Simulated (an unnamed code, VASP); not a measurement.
## One calculation of VN2, two programs

File INCAR:

```
PREC = Accurate
ENCUT = 600
EDIFF = 1E-6
ISMEAR = 0
SIGMA = 0.01
LREAL = F
LASPH = T
NELM = 120
ALGO = Normal
ISIF = 2
LWAVE = F
LCHARG = F
GGA = PS
NBANDS = 32
GGA_COMPAT = F
```

File KPOINTS:

```
Automatic mesh
0
Gamma
  6 6 6
```

The input POSCAR:

```
VN2
1.0
   -2.1507500000      2.1507500000      2.4913500000
    2.1507500000     -2.1507500000      2.4913500000
    2.1507500000      2.1507500000     -2.4913500000
V N
2 4
Direct
    0.2500000000      0.2500000000      0.0000000000
    0.7500000000      0.7500000000      0.0000000000
    0.1151000000      0.6151000000      0.7302000000
    0.6151000000      0.8849000000      0.5000000000
    0.8849000000      0.3849000000      0.2698000000
    0.3849000000      0.1151000000      0.5000000000
```

Input for the unnamed code:

```yaml
crystal:
  lattice:
    - [-2.15075, 2.15075, 2.49135]
    - [2.15075, -2.15075, 2.49135]
    - [2.15075, 2.15075, -2.49135]
  atoms:
    - { symbol: V, position: [0.25, 0.25, 0.0] }
    - { symbol: V, position: [0.75, 0.75, 0.0] }
    - { symbol: "N", position: [0.1151, 0.6151, 0.7302] }
    - { symbol: "N", position: [0.6151, 0.8849, 0.5] }
    - { symbol: "N", position: [0.8849, 0.3849, 0.2698] }
    - { symbol: "N", position: [0.3849, 0.1151, 0.5] }
basis:
  ecutwfc: 420
kpoints:
  mp_grid: { grid: [6, 6, 6] }
hamiltonian:
  xc: pbesol
scf:
  occupations: { method: gaussian, width: 0.01 }
output:
  forces: true
  stress: true
  eigenvalues: true
```

Alike in both runs: task single point; functional PBEsol; k mesh 6 × 6 × 6; occupations gaussian, width 0.01 eV; no spin polarisation.

```csv
,VASP,unnamed code
version,VASP 6.6.1,unnamed code
potentials or method,"VASP PAW PBE potentials, release 64 (V_sv, N)","scalar-relativistic, plane waves, PAW"
plane-wave cutoff (eV),600,420
valence electrons in the cell,46,46
```

```csv
,VASP,unnamed code,unnamed code less VASP
gap on the k mesh at the Fermi level (eV),none,none,-
pressure (GPa),-11.3,-11.7,-0.40
"traceless stress, the component that is largest in VASP (GPa)",1.49,1.69,+0.198
rms of the force components (eV/Å),0.195,0.235,+0.0399
```

VASP's potentials were made for PBE, not for PBEsol. Atom by atom the forces differ by 0.040 eV/Å (rms over components). A gap of «none» marks a metal or a gap that the smearing closes.

Cost of the runs:

- unnamed code: 3.1 s of wall time on 1 thread of an Intel Xeon Platinum 8259CL (Skylake/Cascade Lake), started by `dft run input.yaml --threads 1 --pin off --max-ram 2560MiB --backend cpu --events-out ev --progress --plain --runs-dir out`.

Each time is that of a single run on a host shared with other jobs, which can slow it. A run may also have computed things that aren't shown. The unnamed code was a development build.
